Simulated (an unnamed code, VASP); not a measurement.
**WSe2 in VASP and in the unnamed code**

Contents of INCAR:

```
SYSTEM = WSe2
  PREC = Accurate
  ENCUT = 520
  EDIFF = 1E-7
  ISMEAR = 0
  SIGMA = 0.05
  LREAL = .False.
  LASPH = .True.
  NELM = 100
  ALGO = Normal
  ISIF = 2
  LWAVE = .False.
  LCHARG = .False.
  LDIPOL = .True.
  IDIPOL = 3
  DIPOL = 0.5 0.5 0.398
  GGA = PE
  IVDW = 12
  NBANDS = 35
```

Contents of KPOINTS:

```
Automatic mesh
0
Gamma
  9 9 1
  0 0 0
```

File POSCAR:

```
WSe2
1.0
    3.2854928007      0.0000000000      0.0000000000
   -1.6427464003      2.8453202293      0.0000000000
    0.0000000000      0.0000000000     24.2386464730
Se W
4 2
Direct
    0.3333333333      0.6666666667      0.1856539310
    0.3333333333      0.6666666667      0.3246601763
    0.3333333333      0.6666666667      0.4715330639
    0.3333333333      0.6666666667      0.6105393092
    0.6666666667      0.3333333333      0.2551570536
    0.6666666667      0.3333333333      0.5410361865
```

Input for the unnamed code:

```yaml
crystal:
  lattice:
    - [3.2854928007, 0.0, 0.0]
    - [-1.6427464003, 2.8453202293, 0.0]
    - [0.0, 0.0, 24.238646473]
  atoms:
    - { symbol: Se, position: [0.3333333333, 0.6666666667, 0.185653931] }
    - { symbol: W, position: [0.6666666667, 0.3333333333, 0.2551570536] }
    - { symbol: Se, position: [0.3333333333, 0.6666666667, 0.3246601763] }
    - { symbol: Se, position: [0.3333333333, 0.6666666667, 0.4715330639] }
    - { symbol: W, position: [0.6666666667, 0.3333333333, 0.5410361865] }
    - { symbol: Se, position: [0.3333333333, 0.6666666667, 0.6105393092] }
basis:
  ecutwfc: 420
kpoints:
  mp_grid: { grid: [9, 9, 1] }
hamiltonian:
  xc: pbe
  pseudopotentials: { kind: paw, paw: { folder: soft_1 } }
  dispersion: d3bj
scf:
  occupations: { method: gaussian, width: 0.05 }
output:
  forces: true
  eigenvalues: true
  write_density: true
  write_potential: true
  elf: true
  volumetric_format: npy
efield:
  axis: 3
  dipole_correction: true
  ramp_width: 0.04
```

Alike in both runs: task single point; functional PBE; dispersion D3(BJ); k mesh 9 × 9 × 1; occupations gaussian, width 0.05 eV; no spin polarisation.

|  | VASP | unnamed code |
| --- | --- | --- |
| version | VASP 6.6.1 | unnamed code |
| potentials or method | VASP PAW PBE potentials, release 64 (Se, W_sv) | scalar-relativistic, plane waves, PAW |
| plane-wave cutoff (eV) | 520 | 420 |
| valence electrons in the cell | 52 | 92 |

```tsv
	VASP	unnamed code	unnamed code less VASP
gap on the k mesh at the Fermi level (eV)	1.51	1.51	-0.001
least direct gap on the mesh (eV)	1.64	1.64	+0.004
rms of the force components (eV/Å)	0.015	0.021	+0.0059
```

VASP's potentials hold 52 valence electrons a cell and the unnamed code's 92, so a difference there can come from the potentials and not from the codes. The unnamed code's warnings: xc potential rough in thin density.

Neither program's run includes spin-orbit coupling.

Run times:

- unnamed code: 22 s of wall time on 1 thread of an Arm Neoverse V2, started by `dft run input.yaml --threads 1 --pin off --max-ram 3072MiB --backend cpu --events-out ev --progress --plain --runs-dir out`.

Each time is that of a single run on a shared host, so it is rough. A time includes anything else that the run computed. The unnamed code was a development build. These times show the scale of the cost.
